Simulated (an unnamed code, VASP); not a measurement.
# Two plane-wave programs on InGa3As4

```
In Ga As
1.0
     4.13409    0.00000    0.00000
     0.00000    4.13409    0.00000
     0.00000    0.00000   11.76055
In Ga As
1 3 4
Direct
  0.00000 0.00000 0.00000
  0.50000 0.50000 0.25905
  0.00000 0.00000 0.50000
  0.50000 0.50000 0.74095
  0.50000 0.00000 0.37959
  0.00000 0.50000 0.62041
  0.50000 0.00000 0.86029
  0.00000 0.50000 0.13971
```

Alike in both runs: functional PBE; k mesh 10 × 10 × 4; occupations gaussian, width 0.1 eV; no spin polarisation.

The unnamed code relaxed the structure, and its values are those at the end. VASP's run is a single point on that final structure, the one shown.

|  | VASP | unnamed code |
| --- | --- | --- |
| version | VASP 6.6.1 | unnamed code |
| potentials or method | VASP PAW PBE potentials, release 64 (In_d, Ga_d, As) | scalar-relativistic, plane waves, PAW |
| plane-wave cutoff (eV) | 520 | 420 |
| valence electrons in the cell | 72 | 112 |

```csv
,VASP,unnamed code,unnamed code less VASP
gap on the k mesh at the Fermi level (eV),none,none,-
pressure (GPa),0.1,0.0,-0.13
```

A gap of «none» marks a metal or a gap that the smearing closes. The functional is the same, so the differences come from potentials, cutoffs and numerics. VASP's potentials hold 72 valence electrons a cell and the unnamed code's 112, so a difference there can come from the potentials and not from the codes.

Run times:

- unnamed code: 52 s of wall time on 4 threads of an Arm Neoverse V2, started by `dft run input.yaml --threads 4 --pin off --max-ram 8192MiB --backend cpu --events-out ev --progress --plain --runs-dir out`.

Each time is that of a single run on a shared host, so it is rough. The unnamed code's time covers its whole relaxation, of 2 steps. The unnamed code was a development build.
